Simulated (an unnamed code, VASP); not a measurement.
**SnO: VASP beside the unnamed code**

```
CELL_PARAMETERS angstrom
3.35500 0.00000 0.00000
0.00000 5.67410 0.00000
0.00000 0.00000 4.22197
ATOMIC_POSITIONS crystal
Sn 0.00000 0.23191 0.45985
Sn 0.50000 0.76809 0.01314
O 0.00000 0.89125 0.73686
O 0.50000 0.10875 0.23686
```

Alike in both runs: task single point; functional PBEsol; k mesh 8 × 6 × 6; occupations gaussian, width 0.05 eV; no spin polarisation.

|  | VASP | unnamed code |
| --- | --- | --- |
| version | VASP 6.6.1 | unnamed code |
| potentials or method | VASP PAW PBE potentials, release 64 (Sn_d, O) | scalar-relativistic, plane waves, PAW |
| plane-wave cutoff (eV) | 520 | 420 |
| valence electrons in the cell | 40 | 40 |

```tsv
	VASP	unnamed code	unnamed code less VASP
gap on the k mesh at the Fermi level (eV)	1.29	1.30	+0.012
least direct gap on the mesh (eV)	2.00	2.01	+0.016
pressure (GPa)	-0.3	-0.5	-0.21
traceless stress, the component that is largest in VASP (GPa)	4.00	3.96	-0.040
rms of the force components (eV/Å)	0.674	0.656	-0.0179
```

VASP's potentials were made for PBE, not for PBEsol. Atom by atom the forces differ by 0.038 eV/Å (rms over components).

How long it took:

|  | VASP | unnamed code |
| --- | --- | --- |
| wall time | not given | 10 s |
| run on | 1 core | 1 thread |
| processor | Intel Xeon Platinum 8375C (Ice Lake) | Intel Xeon Platinum 8488C (Sapphire Rapids) |
| launch command | `mpirun -np 1 vasp_std > vasp.out` | `dft run input.yaml --threads 1 --pin off --max-ram 2560MiB --backend cpu --events-out ev --progress --plain --runs-dir out` |

Each time is that of a single run on a shared host, so it is rough. A run may also have computed things that aren't shown. The unnamed code was a development build. These times show the scale of the cost.
